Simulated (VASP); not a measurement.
# NiSb (P6_3/mmc) in VASP: further runs

The runs below take NiSb through single point, with RPBE, revPBE.

Program: VASP 6.6.1. These are calculated values, not measurements. Logs are shortened: lines on timing, memory, paths and dates and some standing lists are left out, and cuts for length are marked.

**1. The cell of the first run**

Symmetry: P6_3/mmc, No. 194, hexagonal system. Conventional cell: a = 3.982 Å, b = 3.982 Å, c = 5.174 Å, α = 90.00°, β = 90.00°, γ = 120.00°. Within 3.4 Å of Ni (site symmetry -3m) lie 2 Ni at 2.59 Å and 6 Sb at 2.64 Å. Sb (site symmetry -6m2) has 6 Ni at 2.64 Å and 6 Sb at 3.46 Å within 3.5 Å.

**2. Single point, RPBE, collinear spin (17.76 Å³/atom)**

The input, INCAR:

```
ALGO = Normal
EDIFF = 1E-7
ENCUT = 520
GGA = RP
ISIF = 2
ISMEAR = 0
ISPIN = 2
LASPH = True
LCHARG = False
LMAXMIX = 4
LORBIT = 11
LREAL = False
LWAVE = False
MAGMOM = 0.05 0.05 0 0
NBANDS = 27
NELM = 150
PREC = Accurate
SIGMA = 0.05
```

The input, KPOINTS:

```
k-points
0
Gamma
  8 8 6
```

The input, POSCAR:

```
NiSb
1.0
    3.9817525860      0.0000000000      0.0000000000
   -1.9908762930      3.4482988911      0.0000000000
    0.0000000000      0.0000000000      5.1744648695
Ni Sb
2 2
Direct
    0.0000000000      0.0000000000      0.0000000000
    0.0000000000      0.0000000000      0.5000000000
    0.3333333333      0.6666666667      0.2500000000
    0.6666666667      0.3333333333      0.7500000000
```

Potentials or basis: VASP PAW PBE potentials, release 64 (Ni, Sb).

The run is started by

```
$ cat potpaw_PBE.64/Ni/POTCAR potpaw_PBE.64/Sb/POTCAR > POTCAR
$ mpirun -np 1 vasp_std > vasp.out
```

OUTCAR:

```text
EDIFF = 1E-7
   ENCUT = 520
   GGA = RP
   ISIF = 2
   ISMEAR = 0
   ISPIN = 2
   LASPH = True
   LORBIT = 11
   LREAL = False
   NELM = 150
   PREC = Accurate

 ion  position               nearest neighbor table
   1  0.000  0.000  0.000-   2 2.59   2 2.59   4 2.64   3 2.64   4 2.64   3 2.64   4 2.64   3 2.64

   2  0.000  0.000  0.500-   1 2.59   1 2.59   4 2.64   3 2.64   4 2.64   3 2.64   4 2.64   3 2.64

   3  0.333  0.667  0.250-   1 2.64   2 2.64   1 2.64   2 2.64   1 2.64   2 2.64   4 3.46   4 3.46
                             4 3.46   4 3.46   4 3.46   4 3.46
   4  0.667  0.333  0.750-   1 2.64   2 2.64   1 2.64   2 2.64   1 2.64   2 2.64   3 3.46   3 3.46
                             3 3.46   3 3.46   3 3.46   3 3.46

  LATTYP: Found a hexagonal cell.
 ALAT       =     3.9817525860
 C/A-ratio  =     1.2995445492

  Lattice vectors:

 A1 = (   3.9817525860,   0.0000000000,   0.0000000000)
 A2 = (  -1.9908762930,   3.4482988911,   0.0000000000)
 A3 = (   0.0000000000,   0.0000000000,   5.1744648695)

Analysis of symmetry for initial positions (statically):
=====================================================================
 Subroutine PRICEL returns:
 Original cell was already a primitive cell.

 Routine SETGRP: Setting up the symmetry group for a
 hexagonal supercell.

 Subroutine GETGRP returns: Found 24 space group operations
 (whereof 12 operations were pure point group operations)
 out of a pool of 24 trial point group operations.

The static configuration has the point symmetry D_3d.
 The point group associated with its full space group is D_6h.

Analysis of symmetry for dynamics (positions and initial velocities):
=====================================================================
 Subroutine PRICEL returns:
 Original cell was already a primitive cell.

 Routine SETGRP: Setting up the symmetry group for a
 hexagonal supercell.

 Subroutine GETGRP returns: Found 24 space group operations
 (whereof 12 operations were pure point group operations)
 out of a pool of 24 trial point group operations.

The dynamic configuration has the point symmetry D_3d.
 The point group associated with its full space group is D_6h.

Analysis of structural, dynamic, and magnetic symmetry:
=====================================================================
 Subroutine PRICEL returns:
 Original cell was already a primitive cell.

 Routine SETGRP: Setting up the symmetry group for a
 hexagonal supercell.

 Subroutine GETGRP returns: Found 24 space group operations
 (whereof 12 operations were pure point group operations)
 out of a pool of 24 trial point group operations.

The overall configuration has the point symmetry D_3d.
 The point group associated with its full space group is D_6h.

 Subroutine INISYM returns: Found 24 space group operations
 (whereof 12 operations are pure point group operations),
 and found     1 'primitive' translations

----------------------------------------------------------------------------------------

                                     Primitive cell

  volume of cell :      71.0468

  direct lattice vectors                    reciprocal lattice vectors
     3.981752586  0.000000000  0.000000000     0.251145690  0.144999032  0.000000000
    -1.990876293  3.448298891  0.000000000     0.000000000  0.289998063  0.000000000
     0.000000000  0.000000000  5.174464870     0.000000000  0.000000000  0.193256699

  length of vectors
     3.981752586  3.981752586  5.174464870     0.289998063  0.289998063  0.193256699

  position of ions in fractional coordinates (direct lattice)
     0.000000000  0.000000000  0.000000000
     0.000000000  0.000000000  0.500000000
     0.333333333  0.666666667  0.250000000
     0.666666667  0.333333333  0.750000000

  ion indices of the primitive-cell ions
   primitive index   ion index
                 1           1
                 2           2
                 3           3
                 4           4

----------------------------------------------------------------------------------------

 KPOINTS: k-points

Automatic generation of k-mesh.
 Grid dimensions read from file:
 generate k-points for:    8    8    6

 Generating k-lattice:

  Cartesian coordinates                     Fractional coordinates (reciprocal lattice)
     0.031393211  0.018124879  0.000000000     0.125000000  0.000000000  0.000000000
     0.000000000  0.036249758  0.000000000     0.000000000  0.125000000  0.000000000
     0.000000000  0.000000000  0.032209450     0.000000000  0.000000000  0.166666667

  Length of vectors
     0.036249758  0.036249758  0.032209450

  Shift w.r.t. Gamma in fractional coordinates (k-lattice)
     0.000000000  0.000000000  0.000000000

 Subroutine IBZKPT returns following result:
 ===========================================

 Found     40 irreducible k-points:

 Following reciprocal coordinates:
            Coordinates               Weight
  0.000000  0.000000  0.000000      1.000000
  0.125000  0.000000  0.000000      6.000000
  0.250000  0.000000  0.000000      6.000000
  0.375000  0.000000  0.000000      6.000000
  0.500000  0.000000  0.000000      3.000000
  0.125000  0.125000  0.000000      6.000000
[... 16 lines left out ...]
  0.250000  0.000000  0.333333     12.000000
  0.375000  0.000000  0.333333     12.000000
 [... further k-points ...]
   k-points           NKPTS =     40   k-points in BZ     NKDIM =     40   number of bands    NBANDS=     27
   number of dos      NEDOS =    301   number of ions     NIONS =      4
   total plane-waves  NPLWV =  36000
   dimension x,y,z NGX =    30 NGY =   30 NGZ =   40
   dimension x,y,z NGXF=    60 NGYF=   60 NGZF=   80
   ions per type =               2   2
   NGX,Y,Z   is equivalent  to a cutoff of  12.53, 12.53, 12.85 a.u.
   NGXF,Y,Z  is equivalent  to a cutoff of  25.05, 25.05, 25.70 a.u.
 SYSTEM =  unknown system
   PREC   = accura    normal or accurate (medium, high low for compatibility)
   ISTART =      0    job   : 0-new  1-cont  2-samecut
   ICHARG =      2    charge: 1-file 2-atom 10-const
   ISPIN  =      2    spin polarized calculation?
   LNONCOLLINEAR =      F non collinear calculations
   LSORBIT =      F    spin-orbit coupling
   LASPH  =      T    aspherical Exc in radial PAW
   ENCUT  =  520.0 eV  38.22 Ry    6.18 a.u.   7.40  7.40  9.62*2*pi/ulx,y,z
   NELM   =    150;   NELMIN=  2; NELMDL= -5     # of ELM steps
   EDIFF  = 0.1E-06   stopping-criterion for ELM
   LREAL  =      F    real-space projection
   EDIFFG = 0.1E-05   stopping-criterion for IOM
   NSW    =      0    number of steps for IOM
   IBRION =     -1    ionic relax: 0-MD 1-quasi-New 2-CG
   NFREE  =      0    steps in history (QN), initial steepest desc. (CG)
   ISIF   =      2    stress and relaxation
   ISYM   =      2    0-nonsym 1-usesym 2-fastsym
   POTIM  = 0.5000    time-step for ionic-motion
   TEBEG  =    0.0;   TEEND  =   0.0 temperature during run
   PSTRESS=    0.0 pullay stress
   NELECT =      30.0000    total number of electrons
   NUPDOWN=      -1.0000    fix difference up-down
   EMIN   =  10.00;   EMAX   =-10.00  energy-range for DOS
   EFERMI =   0.00;   METHOD = LEGACY
   ISMEAR =     0;   SIGMA  =   0.05  broadening in eV -4-tet -1-fermi 0-gaus
   EFERMI_NEDOS =   21; number of points for ismear=-14 and -15
   IALGO  =     38    algorithm
   IMIX   =      4    mixing-type and parameters
     AMIX     =   0.40;   BMIX     =  1.00
     AMIX_MAG =   1.60;   BMIX_MAG =  1.00
  volume/ion in A,a.u.               =      17.76       119.86
  Fermi-wavevector in a.u.,A,eV,Ry     =   1.228194  2.320951 20.523858  1.508461
  Thomas-Fermi vector in A             =   2.363129
   LORBIT       =     11    0 simple, 1 ext, 2 COOP (PROOUT), +10 PAW based schemes
   GGA     = RP    functional components
   LHFCALC =     F    Hartree Fock is set to
   AEXX    =    0.0000 exact exchange contribution
   IVDW    =     0    specifies the selected vdW correction
   LEPSILON=     F    determine dielectric tensor
   LRPA    =     F    only Hartree local field effects (RPA)
 spin polarized calculation
 Gauss-broadening in eV      SIGMA  =   0.05
  energy-cutoff  :      520.00
  volume of cell :       71.05
 maximum number of plane-waves:      1945
 NGX is ok and might be reduce to    30

 number of electron      30.0000007 magnetization       0.0002161

 number of electron      30.0000007 magnetization      -0.0000231

 Free energy of the ion-electron system (eV)
  ---------------------------------------------------
  ext. energy  EPLUGINS =         0.00000000
  ---------------------------------------------------
  free energy    TOTEN  =       -18.45672046 eV

  energy without entropy =      -18.45488549  energy(sigma->0) =      -18.45580298

 E-fermi :   9.6573     XC(G=0): -11.2743

 val. band max:        9.6297516891   @ k =   0.0000   0.0000   0.0000
 cond. band min:       9.6809868861   @ k =   0.3750   0.1250   0.0000
 fundamental gap:      0.0512351970
 Fermi energy:         9.6573391268

 spin component 1

 k-point     1 :       0.0000    0.0000    0.0000
  band No.  band energies     occupation
      1      -3.0491      1.00000
      2       1.3044      1.00000
      3       3.6185      1.00000
      4       5.8856      1.00000
      5       5.8856      1.00000
      6       6.6498      1.00000
[... 19 lines left out ...]
     26      19.1235      0.00000
     27      19.1235      0.00000

 k-point     2 :       0.1250    0.0000    0.0000
  band No.  band energies     occupation
      1      -2.8605      1.00000
      2       1.2903      1.00000
      3       3.8314      1.00000
      4       5.8319      1.00000
      5       5.9249      1.00000
      6       6.5643      1.00000
[... 652 lines left out ...]
 k-point    24 :       0.3750    0.0000    0.3333
  band No.  band energies     occupation
      1      -0.9564      1.00000
      2       0.1823      1.00000
      3       3.7235      1.00000
      4       4.6782      1.00000
      5       6.3557      1.00000
      6       6.7050      1.00000
[... 19 lines left out ...]
     26      20.5474      0.00000
     27      21.0844      0.00000

 [... further k-points ...]

 spin component 2

 k-point     1 :       0.0000    0.0000    0.0000
  band No.  band energies     occupation
      1      -3.0491      1.00000
      2       1.3044      1.00000
      3       3.6185      1.00000
      4       5.8856      1.00000
      5       5.8856      1.00000
      6       6.6498      1.00000
[... 19 lines left out ...]
     26      19.1235      0.00000
     27      19.1235      0.00000

 k-point     2 :       0.1250    0.0000    0.0000
  band No.  band energies     occupation
      1      -2.8605      1.00000
      2       1.2903      1.00000
      3       3.8314      1.00000
      4       5.8319      1.00000
      5       5.9248      1.00000
      6       6.5643      1.00000
[... 652 lines left out ...]
 k-point    24 :       0.3750    0.0000    0.3333
  band No.  band energies     occupation
      1      -0.9564      1.00000
      2       0.1823      1.00000
      3       3.7235      1.00000
      4       4.6782      1.00000
      5       6.3557      1.00000
      6       6.7050      1.00000
[... 19 lines left out ...]
     26      20.5474      0.00000
     27      21.0844      0.00000

 [... further k-points ...]

------------------------ aborting loop because EDIFF is reached ----------------------------------------

  FORCE on cell =-STRESS in cart. coord.  units (eV):
  Direction    XX          YY          ZZ          XY          YZ          ZX
  --------------------------------------------------------------------------------------
  -------------------------------------------------------------------------------------
  Total        0.8691325      0.8691325      0.9338379     -0.0000000      0.0000000      0.0000000
  in kB       19.5998143     19.5998143     21.0589868     -0.0000000      0.0000000      0.0000000
  external PRESSURE =      20.0862051 kB  Pullay stress =       0.0000000 kB

 VOLUME and BASIS-vectors are now :
 -----------------------------------------------------------------------------
  energy-cutoff  :      520.00
  volume of cell :       71.05
      direct lattice vectors                 reciprocal lattice vectors
     3.981752586  0.000000000  0.000000000     0.251145690  0.144999032  0.000000000
    -1.990876293  3.448298891  0.000000000     0.000000000  0.289998063  0.000000000
     0.000000000  0.000000000  5.174464870     0.000000000  0.000000000  0.193256699

 POSITION                                       TOTAL-FORCE (eV/Angst)
 -----------------------------------------------------------------------------------
      0.00000      0.00000      0.00000         0.000000      0.000000      0.000000
      0.00000      0.00000      2.58723         0.000000      0.000000      0.000000
     -0.00000      2.29887      1.29362         0.000000      0.000000      0.000000
      1.99088      1.14943      3.88085        -0.000000     -0.000000      0.000000
 -----------------------------------------------------------------------------------
    total drift:                                0.000000      0.000000     -0.000000

  FREE ENERGIE OF THE ION-ELECTRON SYSTEM (eV)
  ---------------------------------------------------
  free  energy   TOTEN  =       -18.4567204575 eV

  energy  without entropy=      -18.4548854941  energy(sigma->0) =      -18.45580298

 total charge

# of ion       s       p       d       tot
------------------------------------------
    1        0.434   0.450   8.442   9.326
    2        0.434   0.450   8.442   9.326
    3        1.132   1.196   0.070   2.398
    4        1.132   1.196   0.070   2.398
--------------------------------------------------
tot          3.132   3.292  17.024  23.448

 magnetization (x)

# of ion       s       p       d       tot
------------------------------------------
    1       -0.000  -0.000  -0.000  -0.000
    2       -0.000  -0.000  -0.000  -0.000
    3       -0.000   0.000   0.000   0.000
    4       -0.000   0.000   0.000   0.000
--------------------------------------------------
tot         -0.000   0.000  -0.000  -0.000
```

It took 2.9 min on 1 thread of Intel Xeon Platinum 8259CL at 2.50GHz (Skylake/Cascade Lake), shared host; peak memory 0.28 GiB.

What came out:

| Item | Value |
| --- | --- |
| Free energy | -18.4567 eV |
| Pressure | 2.0 GPa |
| Band gap on the k mesh | zero (filled and empty bands overlap) |
| Net moment | 0.00 μB per cell |
| Valence electrons inside the program's atomic spheres | Ni 9.33; Sb 2.40 |

Levels at points of the mesh, in eV from the Fermi level:
Spin up:
```
           k point  band 11  band 12  band 13  band 14  band 15  band 16  band 17  band 18  band 19  band 20
(0.00, 0.00, 0.00)    -1.26    -1.26    -0.03     0.53     0.53     2.35     2.35     3.06     3.86     5.02
(0.50, 0.00, 0.00)    -1.99    -1.76    -1.52    -1.32    -1.25    -0.41     1.09     3.38     3.80     5.26
(0.00, 0.00, 0.50)    -1.99    -1.99     0.16     0.16     1.97     1.97     1.97     1.97     5.05     5.05
(0.50, 0.00, 0.50)    -1.82    -1.82    -1.72    -1.72     0.18     0.18     1.57     1.57     5.08     5.08
```
Spin down:
```tsv
k point	band 13	band 14	band 15	band 16	band 17	band 18
(0.00, 0.00, 0.00)	-0.03	0.53	0.53	2.35	2.35	3.06
(0.50, 0.00, 0.00)	-1.52	-1.32	-1.25	-0.41	1.09	3.38
(0.00, 0.00, 0.50)	0.16	0.16	1.97	1.97	1.97	1.97
(0.50, 0.00, 0.50)	-1.72	-1.72	0.18	0.18	1.57	1.57
```

Caveat: the PAW data sets were made with another functional, which shifts forces and pressure a little; spin-orbit coupling is left out, which moves the levels of the heavy elements.

**3. Single point, revPBE, collinear spin (17.99 Å³/atom)**

This run uses another cell than the first one, of 17.99 Å³/atom.

The input, INCAR:

```
ALGO     = Normal         # electronic algorithm
EDIFF    = 1E-6           # SCF threshold, eV
ENCUT    = 520            # plane-wave cutoff, eV
GGA      = RE             # functional
ISIF     = 2              # what is computed and relaxed
ISMEAR   = 0              # smearing method
ISPIN    = 2              # spin polarisation
LASPH    = True           # aspherical terms in the spheres
LCHARG   = False          # write CHGCAR
LMAXMIX  = 4              # l up to which the mixer works
LORBIT   = 11             # projections on sites
LREAL    = False          # projectors in reciprocal space
LWAVE    = False          # write WAVECAR
MAGMOM   = 0.05 0.05 0 0  # initial moments
NBANDS   = 27             # bands
NELM     = 150            # most SCF steps
PREC     = Accurate       # precision mode
SIGMA    = 0.05           # smearing width, eV
```

KPOINTS is that of step 2.

The input, POSCAR:

```
NiSb
1.0
    3.9990516917      0.0000000000      0.0000000000
   -1.9995258458      3.4632803560      0.0000000000
    0.0000000000      0.0000000000      5.1969458280
Ni Sb
2 2
Direct
    0.0000000000      0.0000000000      0.0000000000
    0.0000000000      0.0000000000      0.5000000000
    0.3333333333      0.6666666667      0.2500000000
    0.6666666667      0.3333333333      0.7500000000
```

Potentials or basis: VASP PAW PBE potentials, release 64 (Ni, Sb).

The run is started by

```
$ cat potpaw_PBE.64/Ni/POTCAR potpaw_PBE.64/Sb/POTCAR > POTCAR
$ mpirun -np 1 vasp_std > vasp.out
```

Wall time 2.9 min (1 thread of Intel Xeon Platinum 8259CL at 2.50GHz (Skylake/Cascade Lake), shared host); peak memory 0.28 GiB.

Results (log left out):

| Quantity | Value |
| --- | --- |
| Free energy | -18.8091 eV |
| Pressure | -0.2 GPa |
| Band gap on the k mesh | zero (filled and empty bands overlap) |
| Net moment | 0.00 μB per cell |
| Valence electrons inside the program's atomic spheres | Ni 9.31; Sb 2.39 |

Stress tensor (GPa, compression positive):
```
-0.23  0.00  0.00
 0.00 -0.23  0.00
 0.00  0.00 -0.05
```

Levels at points of the mesh, in eV from the Fermi level:
Spin up:
```csv
k point,band 11,band 12,band 13,band 14,band 15,band 16,band 17,band 18,band 19,band 20
"(0.00, 0.00, 0.00)",-1.22,-1.22,-0.01,0.54,0.54,2.33,2.33,3.06,3.81,4.92
"(0.50, 0.00, 0.00)",-1.93,-1.71,-1.47,-1.28,-1.21,-0.41,1.10,3.39,3.76,5.26
"(0.00, 0.00, 0.50)",-1.93,-1.93,0.13,0.13,1.95,1.95,1.95,1.95,5.02,5.02
"(0.50, 0.00, 0.50)",-1.77,-1.77,-1.67,-1.67,0.20,0.20,1.54,1.54,5.04,5.04
```
Spin down:
| k point | band 12 | band 13 | band 14 | band 15 | band 16 | band 17 | band 18 | band 19 |
| --- | --- | --- | --- | --- | --- | --- | --- | --- |
| (0.00, 0.00, 0.00) | -1.22 | -0.01 | 0.54 | 0.54 | 2.33 | 2.33 | 3.06 | 3.81 |
| (0.50, 0.00, 0.00) | -1.71 | -1.47 | -1.28 | -1.21 | -0.41 | 1.10 | 3.39 | 3.76 |
| (0.00, 0.00, 0.50) | -1.93 | 0.13 | 0.13 | 1.95 | 1.95 | 1.95 | 1.95 | 5.02 |
| (0.50, 0.00, 0.50) | -1.77 | -1.67 | -1.67 | 0.20 | 0.20 | 1.54 | 1.54 | 5.04 |

Caveat: the PAW data sets were made with another functional, which shifts forces and pressure a little; spin-orbit coupling is left out, which moves the levels of the heavy elements.

(Part 1 of 2 ends here.)

The gap in the log of VASP goes by the Fermi energy; the results here count the filled bands.